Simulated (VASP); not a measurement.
Here is a VASP 6.6.1 calculation.

INCAR

```
SYSTEM = SiC
PREC = Accurate
ENCUT = 520
EDIFF = 1E-8
ISMEAR = 0
SIGMA = 0.01
LREAL = .False.
LASPH = .True.
NELM = 100
ALGO = Normal
ISIF = 2
LWAVE = .False.
LCHARG = .False.
GGA = PS
NBANDS = 16
IBRION = 8
NSW = 1
LEPSILON = .True.
```

KPOINTS

```
Automatic mesh
0
Gamma
  12 12 6
  0 0 0
```

File POSCAR:

```
SiC
1.0
    3.0759438464      0.0000000000      0.0000000000
   -1.5379719232      2.6638455116      0.0000000000
    0.0000000000      0.0000000000      5.0477648899
Si C
2 2
Direct
    0.3333333333      0.6666666667      0.0045894448
    0.6666666667      0.3333333333      0.5045894448
    0.3333333333      0.6666666667      0.3804105552
    0.6666666667      0.3333333333      0.8804105552
```

Potentials or basis: VASP PAW PBE potentials, release 64 (Si, C).

The run is started by

```sh
$ cat potpaw_PBE.64/Si/POTCAR potpaw_PBE.64/C/POTCAR > POTCAR
$ mpirun -np 1 vasp_std > vasp.out
```

Q: What does it give for the electronic dielectric tensor (diagonal)?

A: 7.03, 7.03, 7.41.

Q: Estimate the Born charges (mean of the diagonal).

A: Si +2.73; C -2.73 e.

Q: Estimate the highest phonon frequency at Γ, LO-TO splitting left out.

A: 828 cm⁻¹.

Born effective charge tensors (e):
atom 1, Si
```
2.66 0.00 0.00
0.00 2.66 0.00
0.00 0.00 2.87
```
atom 2, Si
```
2.66 0.00 0.00
0.00 2.66 0.00
0.00 0.00 2.87
```
atom 3, C
```
-2.66  0.00  0.00
 0.00 -2.66  0.00
 0.00  0.00 -2.87
```
atom 4, C
```
-2.66  0.00  0.00
 0.00 -2.66  0.00
 0.00  0.00 -2.87
```

Timing: the PBEsol phonon run behind this took 12 min on one MPI rank of Intel Xeon Platinum 8488C (Sapphire Rapids). The host was shared, so the time is rough.
